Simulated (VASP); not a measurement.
A run of VASP 6.6.1:

File INCAR:

```
SYSTEM = Al6Co3Pd7
PREC = Accurate
ENCUT = 540
EDIFF = 1E-6
ISMEAR = 0
SIGMA = 0.1
LREAL = .FALSE.
LASPH = .TRUE.
NELM = 200
ALGO = Normal
ISIF = 2
LWAVE = .FALSE.
LCHARG = .FALSE.
ISPIN = 2
MAGMOM = 0 0 0 0 0 0 3 3 3 0 0 0 0 0 0 0
LORBIT = 11
LMAXMIX = 4
GGA = PE
ISYM = 0
NBANDS = 76
GGA_COMPAT = .FALSE.
KPAR = 8
```

Contents of KPOINTS:

```
regular mesh
0
G
  3 3 3
  0 0 0
```

File POSCAR:

```
Al6Co3Pd7
1.0
   -3.9282186282      3.7076149867     -3.8583668898
    4.0143943546      3.7793464364      3.8439226130
    3.8798538452     -3.6931707100     -3.7955578300
Al Co Pd
6 3 7
Direct
    0.2422344573     -0.0049741465      0.7347419236
    0.7834215378      0.0343817454      0.2646767286
    0.5226527759      0.2950975365      0.2931733398
   -0.0072218491      0.7274966246      0.2433388782
    0.4861396034      0.4878014100     -0.0173873204
    0.2297366252      0.7161230297      0.9800439717
    0.2412321834      0.2390568279      0.5088010482
    0.7565907367      0.7565388945      0.4555337923
    0.7024386576      0.2526016180      0.0112149033
   -0.0076508198      0.2317067869      0.7529528541
    0.4780395206      0.9916673414      0.4615561804
    0.7434697447      0.4978269497      0.7625045711
    0.5182291153      0.7808618682      0.7928615261
    0.0025301855      0.5082267474      0.5025278498
    1.0469177204      0.9935872813      1.0239341942
    0.2619365200      0.4996562736      0.2543689712
```

Potentials or basis: VASP PAW PBE potentials, release 64 (Al, Co, Pd).

Command:

```sh
$ cat potpaw_PBE.64/Al/POTCAR potpaw_PBE.64/Co/POTCAR potpaw_PBE.64/Pd/POTCAR > POTCAR
$ mpirun -np 8 vasp_std > vasp.out
```

Hardware: 8 MPI ranks on AMD EPYC 7R13 Processor (Zen 3), on a shared host.

Question: How long does it take, and how much memory?

Answer: Wall time 43 min on 8 MPI ranks on AMD EPYC 7R13 Processor (Zen 3) (shared host), peak memory 0.72 GiB a rank. Counts: scf iterations 155, k points 14.
